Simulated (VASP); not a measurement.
Set up this calculation in VASP 6.6.1, as the native input.

```yaml
Task: single point
Functional: LDA
Potentials_or_basis: VASP PAW LDA potentials, release 64 (Hf_pv, O)
Cutoff: 600 eV
k_mesh: 8 × 8 × 8
Occupations: gaussian, width 0.02 eV
Spin: no spin polarisation
Dipole_correction: no
Further_INCAR_settings: ALGO = Normal; EDIFF = 1e-06; NBANDS = 18
```

The structure of HfO2 lies in POSCAR:

```
HfO2
1.0
    0.0000000000      2.5005395298      2.5005395298
    2.5005395298      0.0000000000      2.5005395298
    2.5005395298      2.5005395298      0.0000000000
Hf O
1 2
Direct
    0.0000000000      0.0000000000      0.0000000000
    0.2500000000      0.2500000000      0.2500000000
    0.7500000000      0.7500000000      0.7500000000
```

The input as run:

INCAR

```
SYSTEM = HfO2
ALGO = Normal
EDIFF = 1E-6
ENCUT = 600
GGA = CA
GGA_COMPAT = .False.
ISIF = 2
ISMEAR = 0
LASPH = .True.
LCHARG = .True.
LELF = .True.
LREAL = .False.
LVHAR = .True.
LWAVE = .False.
NBANDS = 18
NELM = 120
PREC = Accurate
SIGMA = 0.02
```

KPOINTS

```
k-points
0
Gamma
  8 8 8
  0 0 0
```

Potentials or basis: VASP PAW LDA potentials, release 64 (Hf_pv, O).

Launch:

```sh
$ cat potpaw_LDA.64/Hf_pv/POTCAR potpaw_LDA.64/O/POTCAR > POTCAR
$ mpirun -np 1 vasp_std > vasp.out
```

It gave:

```yaml
Pressure: -3.5 GPa
Band_gap_on_the_k_mesh: 3.70 eV
```

Caveat: the cell stands under tension; spin-orbit coupling is left out, which moves the levels of the heavy elements.

Run time: 16 s on 1 thread of Intel(R) Xeon(R) Processor (Emerald Rapids), with other jobs on the host, peak memory 0.15 GiB.
